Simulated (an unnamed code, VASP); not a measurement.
**Y2Si3O: VASP beside the unnamed code**

File INCAR:

```
PREC = Accurate
ENCUT = 600
EDIFF = 1E-6
ISMEAR = 0
SIGMA = 0.1
LREAL = F
LASPH = T
NELM = 200
ALGO = Normal
ISIF = 2
LWAVE = F
LCHARG = F
ISPIN = 2
MAGMOM = 0 0 0 0 0 1
LORBIT = 11
LMAXMIX = 4
GGA = PE
NBANDS = 33
GGA_COMPAT = F
```

The input KPOINTS:

```
Automatic mesh
0
Gamma
  6 6 4
```

POSCAR

```
Y2Si3O
1.0
    5.0487230700      0.0000000000      0.0000000000
   -2.5243615400      4.3723224400      0.0000000000
    0.0000000000      0.0000000000      5.1061805200
Y Si O
2 3 1
Direct
    0.3333333300      0.6666666700      0.5000000000
    0.6666666700      0.3333333300      0.5000000000
    0.5000000000      0.0000000000      0.0000000000
    0.0000000000      0.5000000000      0.0000000000
    0.5000000000      0.5000000000      0.0000000000
    0.0000000000      0.0000000000      0.0000000000
```

Input for the unnamed code:

```yaml
crystal:
  lattice:
    - [5.04872307, 0.0, 0.0]
    - [-2.52436154, 4.37232244, 0.0]
    - [0.0, 0.0, 5.10618052]
  atoms:
    - { symbol: "Y", position: [0.33333333, 0.66666667, 0.5] }
    - { symbol: "Y", position: [0.66666667, 0.33333333, 0.5] }
    - { symbol: Si, position: [0.5, 0.0, 0.0] }
    - { symbol: Si, position: [0.0, 0.5, 0.0] }
    - { symbol: Si, position: [0.5, 0.5, 0.0] }
    - { symbol: O, position: [0.0, 0.0, 0.0], spin: 1.0 }
basis:
  ecutwfc: 420
kpoints:
  mp_grid: { grid: [6, 6, 4] }
hamiltonian:
  xc: pbe
scf:
  occupations: { method: gaussian, width: 0.1 }
  lower_state_search: "off"
output:
  forces: true
  stress: true
  eigenvalues: true
  populations: true
magnetization:
  spin_polarized: true
```

Alike in both runs: task single point; functional PBE; k mesh 6 × 6 × 4; occupations gaussian, width 0.1 eV; collinear spin.

|  | VASP | unnamed code |
| --- | --- | --- |
| version | VASP 6.6.1 | unnamed code |
| potentials or method | VASP PAW PBE potentials, release 64 (Y_sv, Si, O) | scalar-relativistic, plane waves, PAW |
| plane-wave cutoff (eV) | 600 | 420 |
| valence electrons in the cell | 40 | 40 |

VASP gave:

```
gap on the k mesh at the Fermi level (eV)                     : none
pressure (GPa)                                                : 7.6
traceless stress, the component that is largest in VASP (GPa) : -8.50
net moment per atom (μB)                                      : 0.00
```

Q: Estimate the unnamed code's values.

A: gap on the k mesh at the Fermi level (eV): none; pressure (GPa): 7.7; traceless stress, the component that is largest in VASP (GPa): -8.41; net moment per atom (μB): 0.00.

A gap of «none» marks a metal or a gap that the smearing closes. The functional is the same, so the differences come from potentials, cutoffs and numerics. The unnamed code's warnings: seeded moment not kept.

Run times:

- unnamed code: 9.9 s of wall time on 1 thread of an Intel Xeon Platinum 8488C (Sapphire Rapids), started by `dft run input.yaml --threads 1 --pin off --max-ram 2560MiB --backend cpu --events-out ev --progress --plain --runs-dir out`.

Each run was timed once on a shared host, so it is rough. A run may also have computed things that aren't shown. The unnamed code was a development build. These times show the scale of the cost.
